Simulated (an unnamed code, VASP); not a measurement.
# Rb2BrCl: VASP beside the unnamed code

```
Cl Br Rb
1.0
     2.39044    1.38012    7.82054
    -2.39044    1.38012    7.82054
     0.00000   -2.76024    7.82054
Cl Br Rb
1 1 2
Direct
  0.00000 0.00000 0.00000
  0.50000 0.50000 0.50000
  0.25399 0.25399 0.25399
  0.74601 0.74601 0.74601
```

Alike in both runs: task single point; functional r2SCAN; k mesh 6 × 6 × 6; no spin polarisation.

```csv
,VASP,unnamed code
version,VASP 6.6.1,unnamed code
potentials or method,"VASP PAW PBE potentials, release 64 (Cl, Br, Rb_sv)","plane waves, PAW"
plane-wave cutoff (eV),520,500
occupations,"gaussian, width 0.01 eV",fixed
valence electrons in the cell,32,32
```

```csv
,VASP,unnamed code,unnamed code less VASP
gap on the k mesh at the Fermi level (eV),5.03,5.03,-0.001
pressure (GPa),0.0,0.0,0.00
```

VASP's potentials were made for PBE, not for r2SCAN.

How long it took:

|  | VASP | unnamed code |
| --- | --- | --- |
| wall time | not given | 8.6 s |
| run on | 1 core | 2 threads |
| processor | Intel Xeon 6975P-C (Granite Rapids) | Arm Neoverse V1 |
| launch command | `mpirun -np 1 vasp_std > vasp.out` | `dft run input.yaml --threads 2 --pin off --max-ram 2764MiB --backend cpu --events-out ev --progress --plain --runs-dir out` |

Each time is that of a single run on a shared host, so it is rough. A run may also have computed things that aren't shown. The unnamed code was a development build.
